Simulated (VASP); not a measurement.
Here is a VASP 6.6.1 calculation.

INCAR

```
SYSTEM = Ho2O
PREC     = Accurate       ! precision mode
ENCUT    = 600            ! plane-wave cutoff, eV
EDIFF    = 1E-7           ! SCF threshold, eV
ISMEAR   = 0              ! smearing method
SIGMA    = 0.2            ! smearing width, eV
LREAL    = .FALSE.        ! projectors in reciprocal space
LASPH    = .TRUE.         ! aspherical terms in the spheres
NELM     = 200            ! most SCF steps
ALGO     = Normal         ! electronic algorithm
ISIF     = 3              ! what is computed and relaxed
LWAVE    = .FALSE.        ! write WAVECAR
LCHARG   = .FALSE.        ! write CHGCAR
GGA      = PE             ! functional
IBRION   = 2              ! ionic algorithm
NSW      = 36             ! ionic steps
EDIFFG   = -0.08          ! ionic threshold
GGA_COMPAT= .FALSE.      
NELMIN   = 4            
LMAXMIX  = 6              ! l up to which the mixer works
```

The input KPOINTS:

```
regular mesh
0
G
  4 4 3
  0 0 0
```

The input POSCAR:

```
Ho2O
1.0
    4.5830646800      0.0000000000      0.0000000000
   -2.2915323400      3.9690504400      0.0000000000
    0.0000000000      0.0000000000      5.8181120800
Ho O
4 2
Direct
    0.3333333300      0.6666666700      0.2500000000
    0.6666666700      0.3333333300      0.7500000000
    0.0000000000      0.0000000000      0.5000000000
    0.0000000000      0.0000000000      0.0000000000
    0.6666666700      0.3333333300      0.2500000000
    0.3333333300      0.6666666700      0.7500000000
```

Potentials or basis: VASP PAW PBE potentials, release 64 (Ho_3, O), 4f in core.

Command:

```bash
$ cat potpaw_PBE.64/Ho_3/POTCAR potpaw_PBE.64/O/POTCAR > POTCAR
$ mpirun -np 1 vasp_std > vasp.out
```

(1) Predict the band gap on the k mesh.

(2) Predict the relaxed cell.

(3) Predict the relaxed volume.

(4) What does it give for the space group after relaxing (to 0.1 Å)?

Answers

(1) zero (bands 24 and 25 overlap by 0.47 eV).

(2) a = 5.500 Å, b = 5.500 Å, c = 4.920 Å, α = 90.00°, β = 90.00°, γ = 120.00°.

(3) 21.48 Å³/atom.

(4) P6_3/mmc (No. 194).

Caveat: the k points lie up to 0.43 Å⁻¹ apart in the final cell; the volume moved by over 15 % at a fixed basis, so the end points are rough; spin-orbit coupling is left out, which moves the levels of the heavy elements; the 4f electrons are frozen in the core, so they carry no moment and show no levels; the run has no spin polarisation.

The PBE cell relaxation behind this (6 atoms in its input) needed 20 min of wall time on one MPI rank of Intel Xeon 6975P-C (Granite Rapids). The host was shared with other jobs.
